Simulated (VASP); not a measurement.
# MoS2 (P6_3/mmc) in VASP: further runs

MoS2 is run at these levels: LDA; tasks: single point, relaxation of cell and atoms.

Program: VASP 6.6.1. These are calculated values, not measurements. Logs are shortened: lines on timing, memory, paths and dates and some standing lists are left out, and cuts for length are marked.

## (1) The cell of the first run

The structure is hexagonal, space group P6_3/mmc (No. 194). Conventional cell: a = 3.106 Å, b = 3.106 Å, c = 11.764 Å, α = 90.00°, β = 90.00°, γ = 120.00°. Mo (site symmetry -6m2) has 6 S at 2.37 Å and 6 Mo at 3.11 Å within 3.2 Å. S (site symmetry 3m) has 3 Mo at 2.37 Å and 10 S at 3.11 to 3.30 Å within 3.3 Å.

## (2) Single point, LDA

The input, INCAR:

```
PREC = Accurate
ENCUT = 500
EDIFF = 1E-6
ISMEAR = 0
SIGMA = 0.01
LREAL = F
LASPH = T
NELM = 120
ALGO = Normal
ISIF = 2
LWAVE = F
LCHARG = F
GGA = CA
NBANDS = 35
GGA_COMPAT = F
```

The input, KPOINTS:

```
regular mesh
0
Gamma
  6 6 2
```

The input, POSCAR:

```
MoS2
1.0
    3.1062733868      0.0000000000      0.0000000000
   -1.5531366934      2.6901116641      0.0000000000
    0.0000000000      0.0000000000     11.7642309759
Mo S
2 4
Direct
    0.3333333333      0.6666666667      0.2500000000
    0.6666666667      0.3333333333      0.7500000000
    0.3333333333      0.6666666667      0.6177104042
    0.6666666667      0.3333333333      0.1177104042
    0.3333333333      0.6666666667      0.8822895958
    0.6666666667      0.3333333333      0.3822895958
```

Potentials or basis: VASP PAW LDA potentials, release 64 (Mo_sv, S).

Run with:

```sh
$ cat potpaw_LDA.64/Mo_sv/POTCAR potpaw_LDA.64/S/POTCAR > POTCAR
$ mpirun -np 1 vasp_std > vasp.out
```

OUTCAR:

```text
PREC = Accurate
   ENCUT = 500
   EDIFF = 1E-6
   ISMEAR = 0
   LREAL = F
   LASPH = T
   NELM = 120
   ISIF = 2
   GGA = CA

 ion  position               nearest neighbor table
   1  0.333  0.667  0.250-   4 2.37   6 2.37   4 2.37   6 2.37   4 2.37   6 2.37
   2  0.667  0.333  0.750-   3 2.37   5 2.37   3 2.37   5 2.37   3 2.37   5 2.37
   3  0.333  0.667  0.618-   2 2.37   2 2.37   2 2.37
   4  0.667  0.333  0.118-   1 2.37   1 2.37   1 2.37
   5  0.333  0.667  0.882-   2 2.37   2 2.37   2 2.37
   6  0.667  0.333  0.382-   1 2.37   1 2.37   1 2.37

  LATTYP: Found a hexagonal cell.
 ALAT       =     3.1062733868
 C/A-ratio  =     3.7872490637

  Lattice vectors:

 A1 = (   3.1062733868,   0.0000000000,   0.0000000000)
 A2 = (  -1.5531366934,   2.6901116641,   0.0000000000)
 A3 = (   0.0000000000,   0.0000000000,  11.7642309759)

Analysis of symmetry for initial positions (statically):
=====================================================================
 Subroutine PRICEL returns:
 Original cell was already a primitive cell.

 Routine SETGRP: Setting up the symmetry group for a
 hexagonal supercell.

 Subroutine GETGRP returns: Found 24 space group operations
 (whereof 12 operations were pure point group operations)
 out of a pool of 24 trial point group operations.

The static configuration has the point symmetry D_3d.
 The point group associated with its full space group is D_6h.

Analysis of symmetry for dynamics (positions and initial velocities):
=====================================================================
 Subroutine PRICEL returns:
 Original cell was already a primitive cell.

 Routine SETGRP: Setting up the symmetry group for a
 hexagonal supercell.

 Subroutine GETGRP returns: Found 24 space group operations
 (whereof 12 operations were pure point group operations)
 out of a pool of 24 trial point group operations.

The dynamic configuration has the point symmetry D_3d.
 The point group associated with its full space group is D_6h.

 Subroutine INISYM returns: Found 24 space group operations
 (whereof 12 operations are pure point group operations),
 and found     1 'primitive' translations

----------------------------------------------------------------------------------------

                                     Primitive cell

  volume of cell :      98.3045

  direct lattice vectors                    reciprocal lattice vectors
     3.106273387  0.000000000  0.000000000     0.321929166  0.185865891  0.000000000
    -1.553136693  2.690111664  0.000000000     0.000000000  0.371731781  0.000000000
     0.000000000  0.000000000 11.764230976     0.000000000  0.000000000  0.085003431

  length of vectors
     3.106273387  3.106273387 11.764230976     0.371731781  0.371731781  0.085003431

  position of ions in fractional coordinates (direct lattice)
     0.333333333  0.666666667  0.250000000
     0.666666667  0.333333333  0.750000000
     0.333333333  0.666666667  0.617710404
     0.666666667  0.333333333  0.117710404
     0.333333333  0.666666667  0.882289596
     0.666666667  0.333333333  0.382289596

  ion indices of the primitive-cell ions
   primitive index   ion index
                 1           1
                 2           2
                 3           3
                 4           4
                 5           5
                 6           6

----------------------------------------------------------------------------------------

 KPOINTS: regular mesh

Automatic generation of k-mesh.
 Grid dimensions read from file:
 generate k-points for:    6    6    2

 Generating k-lattice:

  Cartesian coordinates                     Fractional coordinates (reciprocal lattice)
     0.053654861  0.030977648  0.000000000     0.166666667  0.000000000  0.000000000
     0.000000000  0.061955297  0.000000000     0.000000000  0.166666667  0.000000000
     0.000000000  0.000000000  0.042501716     0.000000000  0.000000000  0.500000000

  Length of vectors
     0.061955297  0.061955297  0.042501716

  Shift w.r.t. Gamma in fractional coordinates (k-lattice)
     0.000000000  0.000000000  0.000000000

 Subroutine IBZKPT returns following result:
 ===========================================

 Found     14 irreducible k-points:

 Following reciprocal coordinates:
            Coordinates               Weight
  0.000000  0.000000  0.000000      1.000000
  0.166667 -0.000000  0.000000      6.000000
  0.333333 -0.000000  0.000000      6.000000
  0.500000 -0.000000  0.000000      3.000000
  0.166667  0.166667  0.000000      6.000000
  0.333333  0.166667  0.000000     12.000000
  0.333333  0.333333  0.000000      2.000000
  0.000000  0.000000  0.500000      1.000000
  0.166667 -0.000000  0.500000      6.000000
  0.333333 -0.000000  0.500000      6.000000
  0.500000 -0.000000  0.500000      3.000000
  0.166667  0.166667  0.500000      6.000000
  0.333333  0.166667  0.500000     12.000000
  0.333333  0.333333  0.500000      2.000000
   k-points           NKPTS =     14   k-points in BZ     NKDIM =     14   number of bands    NBANDS=     35
   number of dos      NEDOS =    301   number of ions     NIONS =      6
   total plane-waves  NPLWV =  51840
   dimension x,y,z NGX =    24 NGY =   24 NGZ =   90
   dimension x,y,z NGXF=    48 NGYF=   48 NGZF=  180
   ions per type =               2   4
   NGX,Y,Z   is equivalent  to a cutoff of  12.84, 12.84, 12.72 a.u.
   NGXF,Y,Z  is equivalent  to a cutoff of  25.69, 25.69, 25.44 a.u.
 SYSTEM =  unknown system
   PREC   = accura    normal or accurate (medium, high low for compatibility)
   ISTART =      0    job   : 0-new  1-cont  2-samecut
   ICHARG =      2    charge: 1-file 2-atom 10-const
   ISPIN  =      1    spin polarized calculation?
   LNONCOLLINEAR =      F non collinear calculations
   LSORBIT =      F    spin-orbit coupling
   LASPH  =      T    aspherical Exc in radial PAW
   ENCUT  =  500.0 eV  36.75 Ry    6.06 a.u.   5.66  5.66 21.45*2*pi/ulx,y,z
   NELM   =    120;   NELMIN=  2; NELMDL= -5     # of ELM steps
   EDIFF  = 0.1E-05   stopping-criterion for ELM
   LREAL  =      F    real-space projection
   EDIFFG = 0.1E-04   stopping-criterion for IOM
   NSW    =      0    number of steps for IOM
   IBRION =     -1    ionic relax: 0-MD 1-quasi-New 2-CG
   NFREE  =      0    steps in history (QN), initial steepest desc. (CG)
   ISIF   =      2    stress and relaxation
   ISYM   =      2    0-nonsym 1-usesym 2-fastsym
   POTIM  = 0.5000    time-step for ionic-motion
   TEBEG  =    0.0;   TEEND  =   0.0 temperature during run
   PSTRESS=    0.0 pullay stress
   NELECT =      52.0000    total number of electrons
   NUPDOWN=      -1.0000    fix difference up-down
   EMIN   =  10.00;   EMAX   =-10.00  energy-range for DOS
   EFERMI =   0.00;   METHOD = LEGACY
   ISMEAR =     0;   SIGMA  =   0.01  broadening in eV -4-tet -1-fermi 0-gaus
   EFERMI_NEDOS =   21; number of points for ismear=-14 and -15
   IALGO  =     38    algorithm
   IMIX   =      4    mixing-type and parameters
     AMIX     =   0.40;   BMIX     =  1.00
     AMIX_MAG =   1.60;   BMIX_MAG =  1.00
  volume/ion in A,a.u.               =      16.38       110.57
  Fermi-wavevector in a.u.,A,eV,Ry     =   1.323990  2.501979 23.850333  1.752950
  Thomas-Fermi vector in A             =   2.453558
   LORBIT       =      0    0 simple, 1 ext, 2 COOP (PROOUT), +10 PAW based schemes
   GGA     = CA    functional components
   LHFCALC =     F    Hartree Fock is set to
   AEXX    =    0.0000 exact exchange contribution
   IVDW    =     0    specifies the selected vdW correction
   LEPSILON=     F    determine dielectric tensor
   LRPA    =     F    only Hartree local field effects (RPA)
 non-spin polarized calculation
 Gauss-broadening in eV      SIGMA  =   0.01
  energy-cutoff  :      500.00
  volume of cell :       98.30
 maximum number of plane-waves:      2526
 NGX is ok and might be reduce to    24

 number of electron      52.0000003 magnetization

 Free energy of the ion-electron system (eV)
  ---------------------------------------------------
  ext. energy  EPLUGINS =         0.00000000
  ---------------------------------------------------
  free energy    TOTEN  =       -48.93509119 eV

  energy without entropy =      -48.93509119  energy(sigma->0) =      -48.93509119

 E-fermi :   8.7964     XC(G=0): -11.6025

 val. band max:        8.6725420820   @ k =   0.0000   0.0000   0.0000
 cond. band min:       9.2477178603   @ k =   0.1667   0.1667   0.0000
 fundamental gap:      0.5751757783
 Fermi energy:         8.7963595873

 k-point     1 :       0.0000    0.0000    0.0000
  band No.  band energies     occupation
      1     -52.5923      2.00000
      2     -52.5923      2.00000
      3     -27.0006      2.00000
      4     -27.0003      2.00000
      5     -26.6857      2.00000
      6     -26.6857      2.00000
[... 27 lines left out ...]
     34      11.1743      0.00000
     35      14.3170      0.00000

 k-point     2 :       0.1667   -0.0000    0.0000
  band No.  band energies     occupation
      1     -52.5789      2.00000
      2     -52.5789      2.00000
      3     -26.9753      2.00000
      4     -26.9751      2.00000
      5     -26.8116      2.00000
      6     -26.8116      2.00000
[... 27 lines left out ...]
     34      11.5046      0.00000
     35      15.8933      0.00000

 k-point     3 :       0.3333   -0.0000    0.0000
  band No.  band energies     occupation
      1     -52.5519      2.00000
      2     -52.5519      2.00000
      3     -27.0564      2.00000
      4     -27.0564      2.00000
      5     -26.9244      2.00000
      6     -26.9243      2.00000
[... 27 lines left out ...]
     34      12.4167      0.00000
     35      15.0830      0.00000

 k-point     4 :       0.5000   -0.0000    0.0000
  band No.  band energies     occupation
      1     -52.5384      2.00000
      2     -52.5384      2.00000
      3     -27.1756      2.00000
      4     -27.1756      2.00000
      5     -26.8988      2.00000
      6     -26.8988      2.00000
[... 27 lines left out ...]
     34      12.7013      0.00000
     35      13.8299      0.00000

 k-point     5 :       0.1667    0.1667    0.0000
  band No.  band energies     occupation
      1     -52.5587      2.00000
      2     -52.5587      2.00000
      3     -26.9729      2.00000
      4     -26.9729      2.00000
      5     -26.9372      2.00000
      6     -26.9371      2.00000
[... 258 lines left out ...]
 k-point    12 :       0.1667    0.1667    0.5000
  band No.  band energies     occupation
      1     -52.5587      2.00000
      2     -52.5587      2.00000
      3     -26.9729      2.00000
      4     -26.9729      2.00000
      5     -26.9371      2.00000
      6     -26.9371      2.00000
[... 27 lines left out ...]
     34      12.3340      0.00000
     35      16.3099      0.00000

 k-point    13 :       0.3333    0.1667    0.5000
  band No.  band energies     occupation
      1     -52.5384      2.00000
      2     -52.5384      2.00000
      3     -27.1147      2.00000
      4     -27.1147      2.00000
      5     -26.8989      2.00000
      6     -26.8989      2.00000
[... 27 lines left out ...]
     34      12.5289      0.00000
     35      15.1979      0.00000

 k-point    14 :       0.3333    0.3333    0.5000
  band No.  band energies     occupation
      1     -52.5316      2.00000
      2     -52.5316      2.00000
      3     -27.0548      2.00000
      4     -27.0548      2.00000
      5     -26.9991      2.00000
      6     -26.9991      2.00000
[... 27 lines left out ...]
     34      12.9468      0.00000
     35      15.3767      0.00000

------------------------ aborting loop because EDIFF is reached ----------------------------------------

  FORCE on cell =-STRESS in cart. coord.  units (eV):
  Direction    XX          YY          ZZ          XY          YZ          ZX
  --------------------------------------------------------------------------------------
  -------------------------------------------------------------------------------------
  Total        1.3033691      1.3033691      1.2752946      0.0000000      0.0000000      0.0000000
  in kB       21.2424437     21.2424437     20.7848832      0.0000000      0.0000000      0.0000000
  external PRESSURE =      21.0899235 kB  Pullay stress =       0.0000000 kB

 VOLUME and BASIS-vectors are now :
 -----------------------------------------------------------------------------
  energy-cutoff  :      500.00
  volume of cell :       98.30
      direct lattice vectors                 reciprocal lattice vectors
     3.106273387  0.000000000  0.000000000     0.321929166  0.185865891  0.000000000
    -1.553136693  2.690111664  0.000000000     0.000000000  0.371731781  0.000000000
     0.000000000  0.000000000 11.764230976     0.000000000  0.000000000  0.085003431

 POSITION                                       TOTAL-FORCE (eV/Angst)
 -----------------------------------------------------------------------------------
     -0.00000      1.79341      2.94106        -0.000000      0.000000     -0.000000
      1.55314      0.89670      8.82317         0.000000      0.000000     -0.000000
     -0.00000      1.79341      7.26689         0.000000      0.000000     -0.014491
      1.55314      0.89670      1.38477         0.000000     -0.000000     -0.014491
     -0.00000      1.79341     10.37946         0.000000      0.000000      0.014491
      1.55314      0.89670      4.49734        -0.000000     -0.000000      0.014491
 -----------------------------------------------------------------------------------
    total drift:                               -0.000000      0.000000     -0.000000

  FREE ENERGIE OF THE ION-ELECTRON SYSTEM (eV)
  ---------------------------------------------------
  free  energy   TOTEN  =       -48.9350911876 eV

  energy  without entropy=      -48.9350911876  energy(sigma->0) =      -48.93509119
```

It took 54 s on 1 thread of Intel Xeon 8481C, shared host; peak memory 0.19 GiB.

What came out:

- Free energy: -48.9351 eV
- Pressure: 2.1 GPa
- Largest force: 0.014 eV/Å
- Band gap on the k mesh: 0.58 eV (least direct gap 1.80 eV)

Forces in eV/Å, atoms in the order of the input:
```
Mo   0.000  0.000  0.000
Mo   0.000  0.000  0.000
S    0.000  0.000 -0.014
S    0.000  0.000 -0.014
S    0.000  0.000  0.014
S    0.000  0.000  0.014
```

Levels at points of the mesh, in eV from the valence-band top:
```csv
k point,band 23,band 24,band 25,band 26,band 27,band 28,band 29,band 30
"(0.00, 0.00, 0.00)",-2.28,-1.58,-1.01,0.00,2.06,2.06,2.10,2.10
"(0.50, 0.00, 0.00)",-1.91,-1.69,-1.55,-1.50,1.61,1.68,1.93,2.36
"(0.00, 0.00, 0.50)",-2.32,-2.32,-0.27,-0.27,2.06,2.06,2.06,2.06
"(0.50, 0.00, 0.50)",-1.73,-1.73,-1.58,-1.58,1.64,1.64,2.17,2.17
```

## (3) Single point, LDA

This run uses another cell than the first one, of 15.49 Å³/atom.

INCAR, as its differences from that of step 2:

```diff
@@ -12,3 +12,2 @@
 LCHARG = F
-GGA = CA
 NBANDS = 35
```

KPOINTS is that of step 2.

The input, POSCAR:

```
MoS2
1.0
    3.0710817415      0.0000000000      0.0000000000
   -1.5355408707      2.6596348052      0.0000000000
    0.0000000000      0.0000000000     11.3780576356
Mo S
2 4
Direct
    0.3333333333      0.6666666667      0.2500000000
    0.6666666667      0.3333333333      0.7500000000
    0.3333333333      0.6666666667      0.6128803990
    0.6666666667      0.3333333333      0.1128803990
    0.3333333333      0.6666666667      0.8871196010
    0.6666666667      0.3333333333      0.3871196010
```

Potentials or basis: VASP PAW LDA potentials, release 64 (Mo_sv, S).

Run with:

```sh
$ cat potpaw_LDA.64/Mo_sv/POTCAR potpaw_LDA.64/S/POTCAR > POTCAR
$ mpirun -np 1 vasp_std > vasp.out
```

OUTCAR:

```text
PREC = Accurate
   ENCUT = 500
   EDIFF = 1E-6
   ISMEAR = 0
   LREAL = F
   LASPH = T
   NELM = 120
   ISIF = 2

 ion  position               nearest neighbor table
   1  0.333  0.667  0.250-   4 2.36   6 2.36   4 2.36   6 2.36   4 2.36   6 2.36
   2  0.667  0.333  0.750-   3 2.36   5 2.36   3 2.36   5 2.36   3 2.36   5 2.36
   3  0.333  0.667  0.613-   2 2.36   2 2.36   2 2.36
   4  0.667  0.333  0.113-   1 2.36   1 2.36   1 2.36
   5  0.333  0.667  0.887-   2 2.36   2 2.36   2 2.36
   6  0.667  0.333  0.387-   1 2.36   1 2.36   1 2.36

  LATTYP: Found a hexagonal cell.
 ALAT       =     3.0710817415
 C/A-ratio  =     3.7049022440

  Lattice vectors:

 A1 = (   3.0710817415,   0.0000000000,   0.0000000000)
 A2 = (  -1.5355408707,   2.6596348052,   0.0000000000)
 A3 = (   0.0000000000,   0.0000000000,  11.3780576356)

Analysis of symmetry for initial positions (statically):
=====================================================================
 Subroutine PRICEL returns:
 Original cell was already a primitive cell.
[... 171 lines left out ...]

 val. band max:        9.6334413466   @ k =   0.0000   0.0000   0.0000
 cond. band min:       9.9602255334   @ k =   0.1667   0.1667   0.0000
 fundamental gap:      0.3267841868
 Fermi energy:         9.7946917579

 k-point     1 :       0.0000    0.0000    0.0000
  band No.  band energies     occupation
      1     -51.7453      2.00000
      2     -51.7453      2.00000
      3     -26.1819      2.00000
      4     -26.1814      2.00000
      5     -25.8199      2.00000
      6     -25.8199      2.00000
[... 521 lines left out ...]
     34      13.9011      0.00000
     35      16.4090      0.00000

------------------------ aborting loop because EDIFF is reached ----------------------------------------

  FORCE on cell =-STRESS in cart. coord.  units (eV):
  Direction    XX          YY          ZZ          XY          YZ          ZX
  --------------------------------------------------------------------------------------
  -------------------------------------------------------------------------------------
  Total        4.1535581      4.1535581      4.1307497      0.0000000      0.0000000      0.0000000
  in kB       71.6059917     71.6059917     71.2127821      0.0000000      0.0000000      0.0000000
  external PRESSURE =      71.4749219 kB  Pullay stress =       0.0000000 kB

 VOLUME and BASIS-vectors are now :
 -----------------------------------------------------------------------------
  energy-cutoff  :      500.00
  volume of cell :       92.94
      direct lattice vectors                 reciprocal lattice vectors
     3.071081742  0.000000000  0.000000000     0.325618165  0.187995735  0.000000000
    -1.535540871  2.659634805  0.000000000     0.000000000  0.375991470  0.000000000
     0.000000000  0.000000000 11.378057636     0.000000000  0.000000000  0.087888463

 POSITION                                       TOTAL-FORCE (eV/Angst)
 -----------------------------------------------------------------------------------
     -0.00000      1.77309      2.84451        -0.000000      0.000000     -0.000000
      1.53554      0.88654      8.53354         0.000000     -0.000000     -0.000000
     -0.00000      1.77309      6.97339        -0.000000      0.000000     -0.011604
      1.53554      0.88654      1.28436         0.000000     -0.000000     -0.011604
     -0.00000      1.77309     10.09370        -0.000000      0.000000      0.011604
      1.53554      0.88654      4.40467         0.000000     -0.000000      0.011604
 -----------------------------------------------------------------------------------
    total drift:                               -0.000000      0.000000     -0.000000

  FREE ENERGIE OF THE ION-ELECTRON SYSTEM (eV)
  ---------------------------------------------------
  free  energy   TOTEN  =       -48.7868374891 eV

  energy  without entropy=      -48.7868374891  energy(sigma->0) =      -48.78683749
```

Run time: 24 s. Hardware: 1 thread of Intel Xeon (Emerald Rapids), shared host; peak memory 0.19 GiB.

Results:

```yaml
Free_energy: -48.7868 eV
Pressure: 7.1 GPa
Largest_force: 0.012 eV/Å
Band_gap_on_the_k_mesh: 0.33 eV (least direct gap 1.76 eV)
```

Forces on the atoms (eV/Å):
```
Mo   0.000  0.000  0.000
Mo   0.000  0.000  0.000
S    0.000  0.000 -0.012
S    0.000  0.000 -0.012
S    0.000  0.000  0.012
S    0.000  0.000  0.012
```

Caveat: the cell stands under pressure. A k mesh can miss the band edges.

[end of part 1 of 2]
